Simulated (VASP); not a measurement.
# LaC (Pm-3m) in VASP: notebook

LaC is run at these levels: PBEsol; tasks: single point.

All numbers are computed with VASP 6.6.1; they aren't measurements. Logs are shortened: lines on timing, memory, paths and dates and some standing lists are left out, and cuts for length are marked.

## (1) The cell of the first run

It takes space group Pm-3m (No. 221, cubic). The conventional cell has a = 3.213 Å, b = 3.213 Å, c = 3.213 Å, α = 90.00°, β = 90.00°, γ = 90.00°. Within 3.7 Å of La (site symmetry m-3m) lie 8 C at 2.78 Å and 6 La at 3.21 Å. C (site symmetry m-3m) has 8 La at 2.78 Å and 6 C at 3.21 Å within 3.7 Å.

## (2) Single point, PBEsol (16.59 Å³/atom)

Input file INCAR:

```
ALGO = Normal ; EDIFF = 1E-6
ENCUT = 600 ; GGA = PS
GGA_COMPAT = False ; ISIF = 2
ISMEAR = 0 ; LASPH = True
LCHARG = True ; LELF = True
LMAXMIX = 6 ; LREAL = False
LVHAR = True ; LWAVE = False
NBANDS = 14 ; NELM = 200
PREC = Accurate ; SIGMA = 0.05
```

Input file KPOINTS:

```
k-points
0
Gamma
  10 10 10
```

Input file POSCAR:

```
LaC
1.0
    3.2134423234      0.0000000000      0.0000000000
    0.0000000000      3.2134423234      0.0000000000
    0.0000000000      0.0000000000      3.2134423234
La C
1 1
Direct
    0.0000000000      0.0000000000      0.0000000000
    0.5000000000      0.5000000000      0.5000000000
```

Potentials or basis: VASP PAW PBE potentials, release 64 (La, C).

Run with:

```console
$ cat potpaw_PBE.64/La/POTCAR potpaw_PBE.64/C/POTCAR > POTCAR
$ mpirun -np 1 vasp_std > vasp.out
```

OUTCAR:

```text
EDIFF = 1E-6
   ENCUT = 600
   GGA = PS
   ISIF = 2
   ISMEAR = 0
   LASPH = True
   LREAL = False
   NELM = 200
   PREC = Accurate

 ion  position               nearest neighbor table
   1  0.000  0.000  0.000-   2 2.78   2 2.78   2 2.78   2 2.78   2 2.78   2 2.78   2 2.78   2 2.78

   2  0.500  0.500  0.500-   1 2.78   1 2.78   1 2.78   1 2.78   1 2.78   1 2.78   1 2.78   1 2.78

  LATTYP: Found a simple cubic cell.
 ALAT       =     3.2134423234

  Lattice vectors:

 A1 = (   3.2134423234,   0.0000000000,   0.0000000000)
 A2 = (   0.0000000000,   3.2134423234,   0.0000000000)
 A3 = (   0.0000000000,   0.0000000000,   3.2134423234)

Analysis of symmetry for initial positions (statically):
=====================================================================
 Subroutine PRICEL returns:
 Original cell was already a primitive cell.

 Routine SETGRP: Setting up the symmetry group for a
 simple cubic supercell.

 Subroutine GETGRP returns: Found 48 space group operations
 (whereof 48 operations were pure point group operations)
 out of a pool of 48 trial point group operations.

The static configuration has the point symmetry O_h .

Analysis of symmetry for dynamics (positions and initial velocities):
=====================================================================
 Subroutine PRICEL returns:
 Original cell was already a primitive cell.

 Routine SETGRP: Setting up the symmetry group for a
 simple cubic supercell.

 Subroutine GETGRP returns: Found 48 space group operations
 (whereof 48 operations were pure point group operations)
 out of a pool of 48 trial point group operations.

The dynamic configuration has the point symmetry O_h .

 Subroutine INISYM returns: Found 48 space group operations
 (whereof 48 operations are pure point group operations),
 and found     1 'primitive' translations

----------------------------------------------------------------------------------------

                                     Primitive cell

  volume of cell :      33.1827

  direct lattice vectors                    reciprocal lattice vectors
     3.213442323  0.000000000  0.000000000     0.311192764  0.000000000  0.000000000
     0.000000000  3.213442323  0.000000000     0.000000000  0.311192764  0.000000000
     0.000000000  0.000000000  3.213442323     0.000000000  0.000000000  0.311192764

  length of vectors
     3.213442323  3.213442323  3.213442323     0.311192764  0.311192764  0.311192764

  position of ions in fractional coordinates (direct lattice)
     0.000000000  0.000000000  0.000000000
     0.500000000  0.500000000  0.500000000

  ion indices of the primitive-cell ions
   primitive index   ion index
                 1           1
                 2           2

----------------------------------------------------------------------------------------

 KPOINTS: k-points

Automatic generation of k-mesh.
 Grid dimensions read from file:
 generate k-points for:   10   10   10

 Generating k-lattice:

  Cartesian coordinates                     Fractional coordinates (reciprocal lattice)
     0.031119276  0.000000000  0.000000000     0.100000000  0.000000000  0.000000000
     0.000000000  0.031119276  0.000000000     0.000000000  0.100000000  0.000000000
     0.000000000  0.000000000  0.031119276     0.000000000  0.000000000  0.100000000

  Length of vectors
     0.031119276  0.031119276  0.031119276

  Shift w.r.t. Gamma in fractional coordinates (k-lattice)
     0.000000000  0.000000000  0.000000000

 Subroutine IBZKPT returns following result:
 ===========================================

 Found     56 irreducible k-points:

 Following reciprocal coordinates:
            Coordinates               Weight
  0.000000  0.000000  0.000000      1.000000
  0.100000  0.000000  0.000000      6.000000
  0.200000  0.000000  0.000000      6.000000
  0.300000  0.000000  0.000000      6.000000
  0.400000  0.000000  0.000000      6.000000
  0.500000  0.000000  0.000000      3.000000
[... 16 lines left out ...]
  0.200000  0.100000  0.100000     24.000000
  0.300000  0.100000  0.100000     24.000000
 [... further k-points ...]
   k-points           NKPTS =     56   k-points in BZ     NKDIM =     56   number of bands    NBANDS=     14
   number of dos      NEDOS =    301   number of ions     NIONS =      2
   total plane-waves  NPLWV =  21952
   dimension x,y,z NGX =    28 NGY =   28 NGZ =   28
   dimension x,y,z NGXF=    56 NGYF=   56 NGZF=   56
   ions per type =               1   1
   NGX,Y,Z   is equivalent  to a cutoff of  14.49, 14.49, 14.49 a.u.
   NGXF,Y,Z  is equivalent  to a cutoff of  28.97, 28.97, 28.97 a.u.
 SYSTEM =  unknown system
   PREC   = accura    normal or accurate (medium, high low for compatibility)
   ISTART =      0    job   : 0-new  1-cont  2-samecut
   ICHARG =      2    charge: 1-file 2-atom 10-const
   ISPIN  =      1    spin polarized calculation?
   LNONCOLLINEAR =      F non collinear calculations
   LSORBIT =      F    spin-orbit coupling
   LASPH  =      T    aspherical Exc in radial PAW
   ENCUT  =  600.0 eV  44.10 Ry    6.64 a.u.   6.42  6.42  6.42*2*pi/ulx,y,z
   NELM   =    200;   NELMIN=  2; NELMDL= -5     # of ELM steps
   EDIFF  = 0.1E-05   stopping-criterion for ELM
   LREAL  =      F    real-space projection
[... 7 lines left out ...]
   TEBEG  =    0.0;   TEEND  =   0.0 temperature during run
   PSTRESS=    0.0 pullay stress
   NELECT =      15.0000    total number of electrons
   NUPDOWN=      -1.0000    fix difference up-down
   EMIN   =  10.00;   EMAX   =-10.00  energy-range for DOS
   EFERMI =   0.00;   METHOD = LEGACY
   ISMEAR =     0;   SIGMA  =   0.05  broadening in eV -4-tet -1-fermi 0-gaus
   EFERMI_NEDOS =   21; number of points for ismear=-14 and -15
   IALGO  =     38    algorithm
   IMIX   =      4    mixing-type and parameters
     AMIX     =   0.40;   BMIX     =  1.00
     AMIX_MAG =   1.60;   BMIX_MAG =  1.00
  volume/ion in A,a.u.               =      16.59       111.96
  Fermi-wavevector in a.u.,A,eV,Ry     =   1.256420  2.374289 21.478028  1.578590
  Thomas-Fermi vector in A             =   2.390129
   LORBIT       =      0    0 simple, 1 ext, 2 COOP (PROOUT), +10 PAW based schemes
   GGA     = PS    functional components
   LHFCALC =     F    Hartree Fock is set to
   AEXX    =    0.0000 exact exchange contribution
   IVDW    =     0    specifies the selected vdW correction
   LEPSILON=     F    determine dielectric tensor
   LRPA    =     F    only Hartree local field effects (RPA)
 non-spin polarized calculation
 Gauss-broadening in eV      SIGMA  =   0.05
  energy-cutoff  :      600.00
  volume of cell :       33.18
 maximum number of plane-waves:      1141
 NGX is ok and might be reduce to    28

 number of electron      15.0000000 magnetization

 Free energy of the ion-electron system (eV)
  ---------------------------------------------------
  ext. energy  EPLUGINS =         0.00000000
  ---------------------------------------------------
  free energy    TOTEN  =       -13.69784206 eV

  energy without entropy =      -13.69526239  energy(sigma->0) =      -13.69655222

 E-fermi :   9.8740     XC(G=0): -11.5738

 val. band max:        9.8520147042   @ k =   0.3000   0.1000   0.0000
 cond. band min:       9.9078975236   @ k =   0.3000   0.2000   0.0000
 fundamental gap:      0.0558828194
 Fermi energy:         9.8740287743

 k-point     1 :       0.0000    0.0000    0.0000
  band No.  band energies     occupation
      1     -22.2467      2.00000
      2      -4.7277      2.00000
      3      -4.7277      2.00000
      4      -4.7277      2.00000
      5       0.1936      2.00000
      6       9.0776      2.00000
      7       9.0776      2.00000
      8      10.7505      0.00000
      9      10.7505      0.00000
     10      10.7505      0.00000
     11      13.0882      0.00000
     12      13.0882      0.00000
     13      13.0882      0.00000
     14      13.7005      0.00000

 k-point     2 :       0.1000    0.0000    0.0000
  band No.  band energies     occupation
      1     -22.2135      2.00000
      2      -5.1087      2.00000
      3      -4.6957      2.00000
      4      -4.6957      2.00000
      5       0.4662      2.00000
      6       9.1587      2.00000
      7       9.2328      2.00000
      8      10.6256      0.00000
      9      10.6256      0.00000
     10      10.6258      0.00000
     11      13.0370      0.00000
     12      13.0964      0.00000
     13      13.0964      0.00000
     14      13.6780      0.00000

 k-point     3 :       0.2000    0.0000    0.0000
  band No.  band energies     occupation
      1     -22.1248      2.00000
      2      -5.9514      2.00000
      3      -4.6104      2.00000
      4      -4.6104      2.00000
      5       1.0693      2.00000
      6       8.7778      2.00000
      7       9.3901      2.00000
      8      10.2782      0.00000
      9      10.2782      0.00000
     10      11.2266      0.00000
     11      12.8832      0.00000
     12      13.1248      0.00000
     13      13.1248      0.00000
     14      13.6215      0.00000
[... 324 lines left out ...]
 k-point    23 :       0.2000    0.1000    0.1000
  band No.  band energies     occupation
      1     -22.0597      2.00000
      2      -5.8729      2.00000
      3      -4.9625      2.00000
      4      -4.8641      2.00000
      5       1.3752      2.00000
      6       8.7763      2.00000
      7       9.4165      2.00000
      8      10.0008      0.00033
      9      10.5353      0.00000
     10      11.3942      0.00000
     11      12.9913      0.00000
     12      13.0917      0.00000
     13      13.1905      0.00000
     14      13.5408      0.00000

 k-point    24 :       0.3000    0.1000    0.1000
  band No.  band energies     occupation
      1     -21.9471      2.00000
      2      -6.7075      2.00000
      3      -4.8331      2.00000
      4      -4.7480      2.00000
      5       1.8254      2.00000
      6       7.9099      2.00000
      7       9.1476      2.00000
      8      10.0520      0.00000
      9      10.5249      0.00000
     10      12.3223      0.00000
     11      12.8835      0.00000
     12      13.0808      0.00000
     13      13.2410      0.00000
     14      13.5077      0.00000

 [... further k-points ...]
[... 5 lines left out ...]
  --------------------------------------------------------------------------------------
  -------------------------------------------------------------------------------------
  Total        0.3637870      0.3637870      0.3637870     -0.0000000     -0.0000000      0.0000000
  in kB       17.5649241     17.5649241     17.5649241     -0.0000000     -0.0000000      0.0000000
  external PRESSURE =      17.5649241 kB  Pullay stress =       0.0000000 kB

 VOLUME and BASIS-vectors are now :
 -----------------------------------------------------------------------------
  energy-cutoff  :      600.00
  volume of cell :       33.18
      direct lattice vectors                 reciprocal lattice vectors
     3.213442323  0.000000000  0.000000000     0.311192764  0.000000000  0.000000000
     0.000000000  3.213442323  0.000000000     0.000000000  0.311192764  0.000000000
     0.000000000  0.000000000  3.213442323     0.000000000  0.000000000  0.311192764

 POSITION                                       TOTAL-FORCE (eV/Angst)
 -----------------------------------------------------------------------------------
      0.00000      0.00000      0.00000         0.000000      0.000000      0.000000
      1.60672      1.60672      1.60672         0.000000      0.000000      0.000000
 -----------------------------------------------------------------------------------
    total drift:                                0.000000      0.000000      0.000000

  FREE ENERGIE OF THE ION-ELECTRON SYSTEM (eV)
  ---------------------------------------------------
  free  energy   TOTEN  =       -13.6978420571 eV

  energy  without entropy=      -13.6952623928  energy(sigma->0) =      -13.69655222
```

Wall time 30 s (1 thread of Intel Xeon 8481C, shared host); peak memory 0.2 GiB.

Results:

```yaml
Free_energy: -13.6978 eV
Pressure: 1.8 GPa
Band_gap_on_the_k_mesh: zero (an odd number of electrons rules out a gap without spin polarisation)
```

Caveat: the PAW data sets were made with another functional, which shifts forces and pressure a little; spin-orbit coupling is left out, which moves the levels of the heavy elements; an odd number of electrons without spin polarisation forces a metal; a magnetic or distorted state may lie lower.

## (3) Single point, PBEsol (16.87 Å³/atom)

This run uses another cell than the first one, of 16.87 Å³/atom.

Input file INCAR:

```
  PREC = Accurate
  ENCUT = 600
  EDIFF = 1E-6
  ISMEAR = 0
  SIGMA = 0.05
  LREAL = False
  LASPH = True
  NELM = 200
  ALGO = Normal
  ISIF = 2
  LWAVE = False
  LCHARG = True
  GGA = PS
  LELF = True
  LVHAR = True
  NBANDS = 14
  GGA_COMPAT = False
  LMAXMIX = 6
```

Input file KPOINTS:

```
regular mesh
0
Gamma
  10 10 10
```

Input file POSCAR:

```
LaC
1.0
    3.2316269513      0.0000000000      0.0000000000
    0.0000000000      3.2316269513      0.0000000000
    0.0000000000      0.0000000000      3.2316269513
La C
1 1
Direct
    0.0000000000      0.0000000000      0.0000000000
    0.5000000000      0.5000000000      0.5000000000
```

Potentials or basis: VASP PAW PBE potentials, release 64 (La, C).

Run with:

```console
$ cat potpaw_PBE.64/La/POTCAR potpaw_PBE.64/C/POTCAR > POTCAR
$ mpirun -np 1 vasp_std > vasp.out
```

Wall time 35 s (1 thread of Intel Xeon 8481C, shared host); peak memory 0.2 GiB.

Results (log left out):

```yaml
Free_energy: -13.7010 eV
Pressure: -0.1 GPa
Band_gap_on_the_k_mesh: zero (an odd number of electrons rules out a gap without spin polarisation)
```

Levels at points of the mesh, in eV from the Fermi level:
| k point | band 6 | band 7 | band 8 | band 9 | band 10 | band 11 |
| --- | --- | --- | --- | --- | --- | --- |
| (0.00, 0.00, 0.00) | -0.77 | -0.77 | 0.85 | 0.85 | 0.85 | 3.15 |
| (0.50, 0.00, 0.00) | -3.36 | -0.54 | -0.54 | 0.37 | 2.32 | 2.99 |
| (0.50, 0.50, 0.00) | -0.66 | -0.66 | 0.51 | 1.22 | 3.22 | 3.22 |
| (0.50, 0.50, 0.50) | -4.13 | -4.13 | -4.13 | 3.30 | 3.30 | 3.30 |

Caveat: the PAW data sets were made with another functional, which shifts forces and pressure a little; spin-orbit coupling is left out, which moves the levels of the heavy elements; an odd number of electrons without spin polarisation forces a metal; a magnetic or distorted state may lie lower.

The gap in the log of VASP goes by the Fermi energy; the results here count the filled bands.